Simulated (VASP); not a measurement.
Input of a VASP 6.6.1 run:

Contents of INCAR:

```
  PREC = Accurate
  ENCUT = 450
  EDIFF = 1E-7
  ISMEAR = 0
  SIGMA = 0.05
  LREAL = False
  LASPH = True
  NELM = 120
  ALGO = Normal
  ISIF = 2
  LWAVE = False
  LCHARG = False
  LDIPOL = True
  IDIPOL = 3
  DIPOL = 0.5 0.5 0.380
  GGA = PE
  IVDW = 12
  IBRION = 2
  NSW = 40
  EDIFFG = -0.003
  GGA_COMPAT = False
  NELMIN = 4
  NELMDL = -8
```

The input KPOINTS:

```
Automatic mesh
0
Gamma
  9 9 1
```

POSCAR

```
PtS2
1.0
    3.5415277692      0.0000000000      0.0000000000
   -1.7707638846      3.0670530163      0.0000000000
    0.0000000000      0.0000000000     22.4670602589
S Pt
4 2
Selective dynamics
Direct
    0.6666666667      0.3333333333      0.2002932270  F F F
    0.3333333333      0.6666666667      0.3106171518  F F T
    0.6666666667      0.8333333333      0.4484872168  F F T
    0.3333333333      1.1666666667      0.5588144101  F F T
    0.0000000000      0.0000000000      0.2556512594  F F T
    0.0000000000      0.5000000000      0.5034568778  F F T
```

Potentials or basis: VASP PAW PBE potentials, release 64 (S, Pt).

The run is started by

```bash
$ cat potpaw_PBE.64/S/POTCAR potpaw_PBE.64/Pt/POTCAR > POTCAR
$ mpirun -np 1 vasp_std > vasp.out
```

Task: What does it give for the dispersion energy per atom?

Result: -0.322 eV.

Task: What does it give for the band gap on the k mesh?

Result: 1.27 eV (least direct gap 1.41 eV).

Task: Estimate the energy gained by relaxing.

Result: 0.6 meV/atom.

Final structure:
```
S Pt
1.0
     3.54153    0.00000    0.00000
    -1.77076    3.06705    0.00000
     0.00000    0.00000   22.46706
S Pt
4 2
Direct
  0.66667 0.33333 0.20029
  0.33333 0.66667 0.31037
  0.66667 0.83333 0.45322
  0.33333 0.16667 0.56330
  0.00000 0.00000 0.25548
  0.00000 0.50000 0.50812
```

Caveat: the cell differs from its parent crystal (layers slid over each other); spin-orbit coupling is left out, which moves the levels of the heavy elements.

A run of the PBE+D3(BJ) relaxation behind this (6 atoms in its input) took 30 min on one MPI rank of Intel Xeon Platinum 8488C (Sapphire Rapids). The host was shared with other jobs, which can slow a run.
